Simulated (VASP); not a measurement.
# In (P6/mmm) in VASP: further runs

Runs on In. Level: LDA. Tasks: relaxation of cell and atoms.

Program: VASP 6.6.1. These are calculated values, not measurements. Logs are shortened: lines on timing, memory, paths and dates and some standing lists are left out, and cuts for length are marked.

## (1) The cell of the first run

The structure is hexagonal, space group P6/mmm (No. 191). Conventional cell: a = 3.047 Å, b = 3.047 Å, c = 2.883 Å, α = 90.00°, β = 90.00°, γ = 120.00°. In (site symmetry 6/mmm) has 8 In at 2.88 to 3.05 Å within 3.8 Å.

This isn't the form of In at room conditions, which is tetragonal.

## (2) Relaxation of cell and atoms, LDA, target pressure 5 GPa, at which the enthalpy is minimised

INCAR reads:

```
SYSTEM = In
ALGO = Normal
EDIFF = 1E-6
EDIFFG = -0.005
ENCUT = 600
GGA = CA
IBRION = 2
ISIF = 3
ISMEAR = -1
LASPH = .TRUE.
LCHARG = .FALSE.
LREAL = .FALSE.
LWAVE = .FALSE.
NELM = 100
NSW = 32
PREC = Accurate
PSTRESS = 50.0
SIGMA = 0.05
```

KPOINTS reads:

```
k-points
0
G
  14 14 13
  0 0 0
```

POSCAR reads:

```
In
1.0
    3.0474585526      0.0000000000      0.0000000000
   -1.5237292763      2.6391765235      0.0000000000
    0.0000000000      0.0000000000      2.8833344536
In
1
Direct
    0.0000000000      0.0000000000      0.0000000000
```

Potentials or basis: VASP PAW LDA potentials, release 64 (In_d).

Started as:

```sh
$ cat potpaw_LDA.64/In_d/POTCAR > POTCAR
$ mpirun -np 1 vasp_std > vasp.out
```

OUTCAR:

```text
SYSTEM = In
   EDIFF = 1E-6
   EDIFFG = -0.005
   ENCUT = 600
   GGA = CA
   IBRION = 2
   ISIF = 3
   ISMEAR = -1
   LASPH = .TRUE.
   LREAL = .FALSE.
   NELM = 100
   NSW = 32
   PREC = Accurate
   PSTRESS = 50.0

 ion  position               nearest neighbor table
   1  0.000  0.000  0.000-

  LATTYP: Found a hexagonal cell.
 ALAT       =     3.0474585526
 C/A-ratio  =     0.9461439438

  Lattice vectors:

 A1 = (   3.0474585526,   0.0000000000,   0.0000000000)
 A2 = (  -1.5237292763,   2.6391765235,   0.0000000000)
 A3 = (   0.0000000000,   0.0000000000,   2.8833344536)

Analysis of symmetry for initial positions (statically):
=====================================================================
 Subroutine PRICEL returns:
 Original cell was already a primitive cell.

 Routine SETGRP: Setting up the symmetry group for a
 hexagonal supercell.

 Subroutine GETGRP returns: Found 24 space group operations
 (whereof 24 operations were pure point group operations)
 out of a pool of 24 trial point group operations.

The static configuration has the point symmetry D_6h.

Analysis of symmetry for dynamics (positions and initial velocities):
=====================================================================
 Subroutine PRICEL returns:
 Original cell was already a primitive cell.

 Routine SETGRP: Setting up the symmetry group for a
 hexagonal supercell.

 Subroutine GETGRP returns: Found 24 space group operations
 (whereof 24 operations were pure point group operations)
 out of a pool of 24 trial point group operations.

The dynamic configuration has the point symmetry D_6h.

 Subroutine INISYM returns: Found 24 space group operations
 (whereof 24 operations are pure point group operations),
 and found     1 'primitive' translations

----------------------------------------------------------------------------------------

                                     Primitive cell

  volume of cell :      23.1900

  direct lattice vectors                    reciprocal lattice vectors
     3.047458553  0.000000000  0.000000000     0.328142281  0.189453034  0.000000000
    -1.523729276  2.639176524  0.000000000     0.000000000  0.378906068  0.000000000
     0.000000000  0.000000000  2.883334454     0.000000000  0.000000000  0.346820674

  length of vectors
     3.047458553  3.047458553  2.883334454     0.378906068  0.378906068  0.346820674

[... 91 lines left out ...]
   EMIN   =  10.00;   EMAX   =-10.00  energy-range for DOS
   EFERMI =   0.00;   METHOD = LEGACY
   ISMEAR =    -1;   SIGMA  =   0.05  broadening in eV -4-tet -1-fermi 0-gaus
   EFERMI_NEDOS =   21; number of points for ismear=-14 and -15
   IALGO  =     38    algorithm
   IMIX   =      4    mixing-type and parameters
     AMIX     =   0.40;   BMIX     =  1.00
     AMIX_MAG =   1.60;   BMIX_MAG =  1.00
  volume/ion in A,a.u.               =      23.19       156.49
  Fermi-wavevector in a.u.,A,eV,Ry     =   1.349860  2.550866 24.791490  1.822123
  Thomas-Fermi vector in A             =   2.477412
   LORBIT       =      0    0 simple, 1 ext, 2 COOP (PROOUT), +10 PAW based schemes
   GGA     = CA    functional components
   LHFCALC =     F    Hartree Fock is set to
   AEXX    =    0.0000 exact exchange contribution
   IVDW    =     0    specifies the selected vdW correction
   LEPSILON=     F    determine dielectric tensor
   LRPA    =     F    only Hartree local field effects (RPA)
 conjugate gradient relaxation of ions
 non-spin polarized calculation
  energy-cutoff  :      600.00
  volume of cell :       23.19
 maximum number of plane-waves:       796
   NGX = 13   NGY = 13   NGZ = 11

--------------------------------------- Ionic step        1  -------------------------------------------

 number of electron      12.9999995 magnetization

 Free energy of the ion-electron system (eV)
  ---------------------------------------------------
  ext. energy  EPLUGINS =         0.00000000
  ---------------------------------------------------
  free energy    TOTEN  =        -3.15417409 eV

  energy without entropy =       -3.15007914  energy(sigma->0) =       -3.15212662

------------------------ aborting loop because EDIFF is reached ----------------------------------------

  FORCE on cell =-STRESS in cart. coord.  units (eV):
  Direction    XX          YY          ZZ          XY          YZ          ZX
  --------------------------------------------------------------------------------------
  -------------------------------------------------------------------------------------
  Total        0.7492374      0.7492374      0.7488942      0.0000000      0.0000000      0.0000000
  in kB       51.7641145     51.7641145     51.7403965      0.0000000      0.0000000      0.0000000
  external PRESSURE =       1.7562085 kB  Pullay stress =      50.0000000 kB
[... 61 lines left out ...]
--------------------------------------- Ionic step        3  -------------------------------------------

 number of electron      12.9999995 magnetization

 Free energy of the ion-electron system (eV)
  ---------------------------------------------------
  ext. energy  EPLUGINS =         0.00000000
  ---------------------------------------------------
  free energy    TOTEN  =        -3.15605766 eV

  energy without entropy =       -3.15195167  energy(sigma->0) =       -3.15400466

 E-fermi :   8.4965     XC(G=0): -11.0568

 val. band max:        8.4219992240   @ k =   0.4286   0.0000   0.3846
 cond. band min:       8.4972968396   @ k =   0.2857   0.2857   0.0769
 fundamental gap:      0.0752976155
 Fermi energy:         8.4965134831

 k-point     1 :       0.0000    0.0000    0.0000
  band No.  band energies     occupation
      1      -6.7640      2.00000
      2      -6.2340      2.00000
      3      -6.2340      2.00000
      4      -5.6930      2.00000
      5      -5.6930      2.00000
      6      -1.8853      2.00000
      7      16.3690      0.00000
      8      19.2849      0.00000
      9      19.2849      0.00000
     10      20.3073      0.00000
[... 287 lines left out ...]
 k-point    24 :       0.3571    0.2857    0.0000
  band No.  band energies     occupation
      1      -6.4648      2.00000
      2      -6.1258      2.00000
      3      -5.9710      2.00000
      4      -5.8992      2.00000
      5      -5.8577      2.00000
      6       4.9880      2.00000
      7       6.3766      2.00000
      8       7.8602      1.99999
      9      22.8212      0.00000
     10      23.5947      0.00000

 [... further k-points ...]

------------------------ aborting loop because EDIFF is reached ----------------------------------------

  FORCE on cell =-STRESS in cart. coord.  units (eV):
  Direction    XX          YY          ZZ          XY          YZ          ZX
  --------------------------------------------------------------------------------------
  -------------------------------------------------------------------------------------
  Total        0.7276462      0.7276462      0.7287074      0.0000000     -0.0000000      0.0000000
  in kB       50.1441806     50.1441806     50.2173101      0.0000000     -0.0000000      0.0000000
  external PRESSURE =       0.1685571 kB  Pullay stress =      50.0000000 kB
[... 20 lines left out ...]
  energy  without entropy=       -3.1519516671  energy(sigma->0) =       -3.15400466

  enthalpy is  TOTEN    =        -2.4305037024 eV   P V=        0.7255539582

 reached required accuracy - stopping structural energy minimisation
```

CONTCAR:

```text
In
   1.00000000000000
     3.0500653618372011    0.0000000000000000    0.0000000000000000
    -1.5250326809186006    2.6414340865206150   -0.0000000000000000
     0.0000000000000000    0.0000000000000000    2.8857677102163057
  In
     1
Direct
     0.0000000000000000    0.0000000000000000    0.0000000000000000

  0.00000000E+00  0.00000000E+00  0.00000000E+00
```

Wall time 87 s (1 thread of Oxide Virtual Turin-like, shared host); peak memory 0.14 GiB.

Results:

```
Free energy                                                : -3.1561 eV
Relaxed volume                                             : 23.25 Å³/atom
Relaxed cell                                               : a = 3.050 Å, b = 3.050 Å, c = 2.886 Å, α = 90.00°, β = 90.00°, γ = 120.00°
Space group after relaxing (to 0.1 Å)                      : P6/mmm (No. 191)
Energy change on relaxing (the run minimises the enthalpy) : -1.9 meV/atom
Ionic steps                                                : 3
Pressure after relaxing                                    : 5.0 GPa
Band gap on the k mesh                                     : zero (an odd number of electrons rules out a gap without spin polarisation)
```

Step by step:
```tsv
step	energy change (eV)	largest force (eV/Å)	pressure (GPa)	volume (Å³)
1	0.0000	0.0000	5.18	23.19
2	-0.0027	0.0000	4.92	23.28
3	-0.0019	0.0000	5.02	23.25
```

Final structure:
```
In
1.0
     3.05007    0.00000    0.00000
    -1.52503    2.64143    0.00000
     0.00000    0.00000    2.88577
In
1
Direct
  0.00000 0.00000 0.00000
```

Caveat: the cell is relaxed towards a set pressure, so the run minimises the enthalpy, not the energy; spin-orbit coupling is left out, which moves the levels of the heavy elements.

## (3) Relaxation of cell and atoms, LDA, target pressure 5 GPa, at which the enthalpy is minimised

This run uses another cell than the first one, of 23.61 Å³/atom.

INCAR reads:

```
ALGO = Normal
EDIFF = 1E-7
EDIFFG = -0.005
ENCUT = 600
IBRION = 2
ISIF = 3
ISMEAR = -1
LASPH = T
LCHARG = F
LREAL = F
LWAVE = F
NELM = 100
NSW = 60
PREC = Accurate
PSTRESS = 50.0
SIGMA = 0.05
```

KPOINTS reads:

```
k-points
0
Gamma
  14 14 13
```

POSCAR reads:

```
In
1.0
    3.0726175163      0.0000000000      0.0000000000
   -1.5363087582      2.6609648253      0.0000000000
    0.0000000000      0.0000000000      2.8882604653
In
1
Direct
    0.0000000000      0.0000000000      0.0000000000
```

Potentials or basis: VASP PAW LDA potentials, release 64 (In_d).

Started as:

```sh
$ cat potpaw_LDA.64/In_d/POTCAR > POTCAR
$ mpirun -np 1 vasp_std > vasp.out
```

OUTCAR:

```text
EDIFF = 1E-7
   EDIFFG = -0.005
   ENCUT = 600
   IBRION = 2
   ISIF = 3
   ISMEAR = -1
   LASPH = T
   LREAL = F
   NELM = 100
   NSW = 60
   PREC = Accurate
   PSTRESS = 50.0

 ion  position               nearest neighbor table
   1  0.000  0.000  0.000-

  LATTYP: Found a hexagonal cell.
 ALAT       =     3.0726175163
 C/A-ratio  =     0.9400000000

  Lattice vectors:

 A1 = (   3.0726175163,   0.0000000000,   0.0000000000)
 A2 = (  -1.5363087582,   2.6609648253,   0.0000000000)
 A3 = (   0.0000000000,   0.0000000000,   2.8882604653)

Analysis of symmetry for initial positions (statically):
=====================================================================
 Subroutine PRICEL returns:
 Original cell was already a primitive cell.

 Routine SETGRP: Setting up the symmetry group for a
 hexagonal supercell.

 Subroutine GETGRP returns: Found 24 space group operations
 (whereof 24 operations were pure point group operations)
 out of a pool of 24 trial point group operations.

The static configuration has the point symmetry D_6h.

Analysis of symmetry for dynamics (positions and initial velocities):
=====================================================================
 Subroutine PRICEL returns:
 Original cell was already a primitive cell.

 Routine SETGRP: Setting up the symmetry group for a
 hexagonal supercell.

 Subroutine GETGRP returns: Found 24 space group operations
 (whereof 24 operations were pure point group operations)
 out of a pool of 24 trial point group operations.

The dynamic configuration has the point symmetry D_6h.

 Subroutine INISYM returns: Found 24 space group operations
 (whereof 24 operations are pure point group operations),
 and found     1 'primitive' translations

[... 121 lines left out ...]
   LEPSILON=     F    determine dielectric tensor
   LRPA    =     F    only Hartree local field effects (RPA)
 conjugate gradient relaxation of ions
 non-spin polarized calculation
  energy-cutoff  :      600.00
  volume of cell :       23.61
 maximum number of plane-waves:       808
 NGX is ok and might be reduce to    28

--------------------------------------- Ionic step        1  -------------------------------------------

 number of electron      12.9999996 magnetization

 Free energy of the ion-electron system (eV)
  ---------------------------------------------------
  ext. energy  EPLUGINS =         0.00000000
  ---------------------------------------------------
  free energy    TOTEN  =        -3.16602510 eV

  energy without entropy =       -3.16173007  energy(sigma->0) =       -3.16387759

------------------------ aborting loop because EDIFF is reached ----------------------------------------

  FORCE on cell =-STRESS in cart. coord.  units (eV):
  Direction    XX          YY          ZZ          XY          YZ          ZX
  --------------------------------------------------------------------------------------
  -------------------------------------------------------------------------------------
  Total        0.5367426      0.5367426      0.6358956     -0.0000000     -0.0000000      0.0000000
  in kB       36.4160372     36.4160372     43.1432085     -0.0000000     -0.0000000      0.0000000
  external PRESSURE =     -11.3415724 kB  Pullay stress =      50.0000000 kB
[... 172 lines left out ...]
--------------------------------------- Ionic step        6  -------------------------------------------

 number of electron      12.9999997 magnetization

 Free energy of the ion-electron system (eV)
  ---------------------------------------------------
  ext. energy  EPLUGINS =         0.00000000
  ---------------------------------------------------
  free energy    TOTEN  =        -3.15589042 eV

  energy without entropy =       -3.15178595  energy(sigma->0) =       -3.15383819

 E-fermi :   8.5008     XC(G=0): -11.0584

 val. band max:        8.4263057074   @ k =   0.4286   0.0000   0.3846
 cond. band min:       8.5011119493   @ k =   0.2857   0.2857   0.0769
 fundamental gap:      0.0748062419
 Fermi energy:         8.5008190738

 k-point     1 :       0.0000    0.0000    0.0000
  band No.  band energies     occupation
      1      -6.7620      2.00000
      2      -6.2315      2.00000
      3      -6.2315      2.00000
      4      -5.6901      2.00000
      5      -5.6901      2.00000
      6      -1.8832      2.00000
      7      16.3761      0.00000
      8      19.2915      0.00000
      9      19.2915      0.00000
     10      20.3147      0.00000
[... 287 lines left out ...]
 k-point    24 :       0.3571    0.2857    0.0000
  band No.  band energies     occupation
      1      -6.4626      2.00000
      2      -6.1233      2.00000
      3      -5.9683      2.00000
      4      -5.8964      2.00000
      5      -5.8549      2.00000
      6       4.9925      2.00000
      7       6.3799      2.00000
      8       7.8640      1.99999
      9      22.8312      0.00000
     10      23.6008      0.00000

 [... further k-points ...]

------------------------ aborting loop because EDIFF is reached ----------------------------------------

  FORCE on cell =-STRESS in cart. coord.  units (eV):
  Direction    XX          YY          ZZ          XY          YZ          ZX
  --------------------------------------------------------------------------------------
  -------------------------------------------------------------------------------------
  Total        0.7275530      0.7275530      0.7290942     -0.0000000     -0.0000000      0.0000000
  in kB       50.1530904     50.1530904     50.2593351     -0.0000000     -0.0000000      0.0000000
  external PRESSURE =       0.1885053 kB  Pullay stress =      50.0000000 kB
[... 20 lines left out ...]
  energy  without entropy=       -3.1517859479  energy(sigma->0) =       -3.15383819

  enthalpy is  TOTEN    =        -2.4305582905 eV   P V=        0.7253321344

 reached required accuracy - stopping structural energy minimisation
```

Run time: 3.9 min. Hardware: 1 thread of Oxide Virtual Turin-like, shared host; peak memory 0.15 GiB.

Results:

```yaml
Free_energy: -3.1559 eV
Relaxed_volume: 23.24 Å³/atom
Relaxed_cell: a = 3.050 Å, b = 3.050 Å, c = 2.885 Å, α = 90.00°, β = 90.00°, γ = 120.00°
Space_group_after_relaxing_to_0.1_Å: P6/mmm (No. 191)
Energy_change_on_relaxing_the_run_minimises_the_enthalpy: +10.1 meV/atom
Ionic_steps: 6
Pressure_after_relaxing: 5.0 GPa
Band_gap_on_the_k_mesh: zero (an odd number of electrons rules out a gap without spin polarisation)
```

The path:
```csv
step,energy change (eV),largest force (eV/Å),pressure (GPa),volume (Å³)
1,0.0000,0.0000,3.87,23.61
2,0.0166,0.0000,5.65,23.05
3,0.0103,0.0000,5.03,23.24
4,0.0105,0.0000,5.06,23.23
5,0.0102,0.0000,5.02,23.24
6,0.0101,0.0000,5.02,23.24
```

Final structure:
```
In
1.0
     3.04980    0.00000    0.00000
    -1.52490    2.64120    0.00000
     0.00000    0.00000    2.88539
In
1
Direct
  0.00000 0.00000 0.00000
```

Caveat: the cell is relaxed towards a set pressure, so the run minimises the enthalpy, not the energy; spin-orbit coupling is left out, which moves the levels of the heavy elements.

The gap in the log of VASP goes by the Fermi energy; the results here count the filled bands.